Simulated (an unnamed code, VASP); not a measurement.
# Two plane-wave programs on Co

INCAR

```
SYSTEM = Co
PREC = Accurate
ENCUT = 520
EDIFF = 1E-6
ISMEAR = -1
SIGMA = 0.05
LREAL = .False.
LASPH = .True.
NELM = 150
ALGO = Normal
ISIF = 2
LWAVE = .False.
LCHARG = .True.
ISPIN = 2
MAGMOM = 1.75 1.75 1.769 1.769
LORBIT = 11
LMAXMIX = 4
GGA = RE
LELF = .True.
LVHAR = .True.
NBANDS = 30
```

The input KPOINTS:

```
Automatic mesh
0
Gamma
  19 19 5
  0 0 0
```

The input POSCAR:

```
Co
1.0
    2.5119718577      0.0000000000      0.0000000000
   -1.2559859289      2.1754314424      0.0000000000
    0.0000000000      0.0000000000      8.1466580541
Co
4
Direct
    0.0000000000      0.0000000000      0.0000000000
    0.0000000000      0.0000000000      0.5000000000
    0.3333333333      0.6666666667      0.2500000000
    0.6666666667      0.3333333333      0.7500000000
```

Input for the unnamed code:

```yaml
crystal:
  lattice:
    - [2.5119718577, 0.0, 0.0]
    - [-1.2559859289, 2.1754314424, 0.0]
    - [0.0, 0.0, 8.1466580541]
  atoms:
    - { symbol: Co, position: [0.0, 0.0, 0.0], spin: 1.75 }
    - { symbol: Co, position: [0.0, 0.0, 0.5], spin: 1.75 }
    - { symbol: Co, position: [0.3333333333, 0.6666666667, 0.25], spin: 1.769 }
    - { symbol: Co, position: [0.6666666667, 0.3333333333, 0.75], spin: 1.769 }
hamiltonian:
  xc: revpbe
  pseudopotentials:
    kind: paw
    paw:
      Co: "pseudopotentials/Co.paw"
basis:
  ecutwfc: 420
  fft_grid_basis: typed
kpoints:
  mp_grid: { grid: [19, 19, 5], shift: [0, 0, 0] }
magnetization:
  spin_polarized: true
scf:
  occupations: { method: fermi_dirac, width: 0.05 }
```

Alike in both runs: task single point; functional revPBE; k mesh 19 × 19 × 5; occupations fermi-dirac, width 0.05 eV; collinear spin.

|  | VASP | unnamed code |
| --- | --- | --- |
| version | VASP 6.6.1 | unnamed code |
| potentials or method | VASP PAW PBE potentials, release 64 (Co) | plane waves (420 eV) with PAW, scalar-relativistic |
| plane-wave cutoff (eV) | 520 | 420 |
| valence electrons in the cell | 36 | 68 |

|  | VASP | unnamed code | unnamed code less VASP |
| --- | --- | --- | --- |
| net moment per atom (μB) | 1.65 | 1.66 | +0.010 |
| size of the moment on the site where the two differ most (μB) | 1.69 | 1.75 | +0.065 |

VASP's potentials were made for PBE, not for revPBE. Site moments also hang on the region over which each program counts them. VASP's potentials hold 36 valence electrons a cell and the unnamed code's 68, so a difference there can come from the potentials and not from the codes.
